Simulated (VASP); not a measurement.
Write the native input for VASP 6.6.1 that does the following.

- Task: single point
- Functional: PBEsol
- Potentials or basis: VASP PAW PBE potentials, release 64 (C, O, H)
- Cutoff: 520 eV
- k mesh: 2 × 2 × 1
- Occupations: gaussian, width 0.02 eV
- Spin: collinear spin, ferromagnetic start
- Starting moments: [0.0, 0.0, 0.0, 0.0, 0.0, 0.0, 0.0, 0.0, 0.0, 0.0, 0.0, 0.0, 0.0, 0.0, 0.0, 0.0, 0.0, 0.0, 1.0, 0.0] μB
- Dipole correction: no
- Further INCAR settings: LREAL = Auto; ALGO = Normal; EDIFF = 1e-06; NBANDS = 60

The structure of HC18O lies in POSCAR:

```
HC18O
1.0
    7.3980000000      0.0000000000      0.0000000000
   -3.6990000000      6.4068560000      0.0000000000
    0.0000000000      0.0000000000     11.0000000000
C O H
18 1 1
Direct
   -0.0098358280     -0.0031941330      0.0801637056
    0.2121232837      0.1077709508      0.0805090236
   -0.0091944949      0.3304862724      0.0853674291
    0.2110099308      0.4389362941      0.0924666597
   -0.0089597882      0.6639477298      0.0852330455
    0.2109763010      0.7760017351      0.0924221551
    0.3230222245     -0.0040694330      0.0852413868
    0.5460537642      0.1085847176      0.0870401915
    0.3228952986      0.3305072099      0.0849759416
    0.5460125108      0.4409575284      0.0866528306
    0.3233015640      0.6636790390      0.1298255662
    0.5480444066      0.7759666761      0.0924811995
    0.6564950632     -0.0038211686      0.0853773315
    0.8790862711      0.1079014709      0.0807713711
    0.6568436506      0.3301346865      0.0864770830
    0.8783835493      0.4409214239      0.0870548925
    0.6564597262      0.6640702354      0.0849825522
    0.8792084589      0.7748551649      0.0805182123
    0.3169452137      0.6698076893      0.2640111686
    0.3895005938      0.5993536103      0.2947920540
```

These files were run (other wordings do the same):

INCAR

```
  PREC = Accurate
  ENCUT = 520
  EDIFF = 1E-6
  ISMEAR = 0
  SIGMA = 0.02
  LREAL = Auto
  LASPH = True
  NELM = 150
  ALGO = Normal
  ISIF = 2
  LWAVE = False
  LCHARG = True
  ISPIN = 2
  MAGMOM = 0 0 0 0 0 0 0 0 0 0 0 0 0 0 0 0 0 0 1 0
  LORBIT = 11
  GGA = PS
  LELF = True
  LVHAR = True
  NBANDS = 60
```

KPOINTS

```
regular mesh
0
Gamma
  2 2 1
```

Potentials or basis: VASP PAW PBE potentials, release 64 (C, O, H).

Command:

```console
$ cat potpaw_PBE.64/C/POTCAR potpaw_PBE.64/O/POTCAR potpaw_PBE.64/H/POTCAR > POTCAR
$ mpirun -np 1 vasp_std > vasp.out
```

Results of the run:

```yaml
Largest_force: 0.130 eV/Å
Net_moment: 0.00 μB per cell
Valence_electrons_inside_the_program's_atomic_spheres: C 2.65, 2.63, 2.62, 2.64, 2.52 (each value once); O 5.11; H 0.74
```

Caveat: the k points lie up to 0.49 Å⁻¹ apart; there is no dipole correction, which matters where the two faces differ; the PAW data sets were made with another functional, which shifts forces and pressure a little.

Wall time 17 min on 1 thread of Oxide Virtual Turin-like Processor (shared host), peak memory 0.77 GiB.
